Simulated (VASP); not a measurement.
Write the native input for VASP 6.6.1 that does the following.

* Task: single point
* Functional: LDA
* Potentials or basis: VASP PAW LDA potentials, release 64 (Co, Si)
* Cutoff: 520 eV
* k mesh: 7 × 5 × 1
* Occupations: methfessel-paxton, width 0.1 eV
* Spin: no spin polarisation
* Dipole correction: yes
* Further INCAR settings: ALGO = Normal; EDIFF = 1e-06; NBANDS = 76; NELMDL = -8

The structure of CoSi2 lies in POSCAR:

```
CoSi2
1.0
    3.7295145534      0.0000000000      0.0000000000
    0.0000000000      5.2743300288      0.0000000000
    0.0000000000      0.0000000000     25.1885195689
Co Si
7 14
Direct
    0.0000000000      0.0000000000      0.2777428292
    0.5000000000      0.5000000000      0.3523701981
    0.0000000000      0.0000000000      0.4256803657
    0.5000000000      0.5000000000      0.5000000249
    0.0000000000      0.0000000000      0.5743196469
    0.5000000000      0.5000000000      0.6476298090
    0.0000000000      0.0000000000      0.7222570323
    0.5000000000      0.2474300196      0.2803782751
    0.5000000000      0.7525699804      0.2803782751
    0.0000000000      0.7528957088      0.3512688040
    0.0000000000      0.2471042912      0.3512688040
    0.5000000000      0.2499195096      0.4260525942
    0.5000000000      0.7500804904      0.4260525942
    0.0000000000      0.7527948516      0.5000000193
    0.0000000000      0.2472051484      0.5000000193
    0.5000000000      0.2499194631      0.5739474459
    0.5000000000      0.7500805369      0.5739474459
    0.0000000000      0.7528957711      0.6487311816
    0.0000000000      0.2471042289      0.6487311816
    0.5000000000      0.2474301945      0.7196217268
    0.5000000000      0.7525698055      0.7196217268
```

The input as run:

INCAR

```
PREC     = Accurate       # precision mode
ENCUT    = 520            # plane-wave cutoff, eV
EDIFF    = 1E-6           # SCF threshold, eV
ISMEAR   = 1              # smearing method
SIGMA    = 0.1            # smearing width, eV
LREAL    = F              # projectors in reciprocal space
LASPH    = T              # aspherical terms in the spheres
NELM     = 120            # most SCF steps
ALGO     = Normal         # electronic algorithm
ISIF     = 2              # what is computed and relaxed
LWAVE    = F              # write WAVECAR
LCHARG   = F              # write CHGCAR
LDIPOL   = T            
IDIPOL   = 3            
DIPOL    = 0.5 0.5 0.500
NBANDS   = 76             # bands
GGA_COMPAT= F            
NELMDL   = -8
```

KPOINTS

```
regular mesh
0
Gamma
  7 5 1
```

Potentials or basis: VASP PAW LDA potentials, release 64 (Co, Si).

The run is started by

```bash
$ cat potpaw_LDA.64/Co/POTCAR potpaw_LDA.64/Si/POTCAR > POTCAR
$ mpirun -np 1 vasp_std > vasp.out
```

Results of the run:

```json
{
  "Largest force": "0.075 eV/Å",
  "Band gap on the k mesh": "zero (an odd number of electrons rules out a gap without spin polarisation)"
}
```

Caveat: an odd number of electrons without spin polarisation forces a metal; a magnetic or distorted state may lie lower.

It took 31 min on 1 thread of Oxide Virtual Turin-like Processor (shared host), peak memory 0.54 GiB.
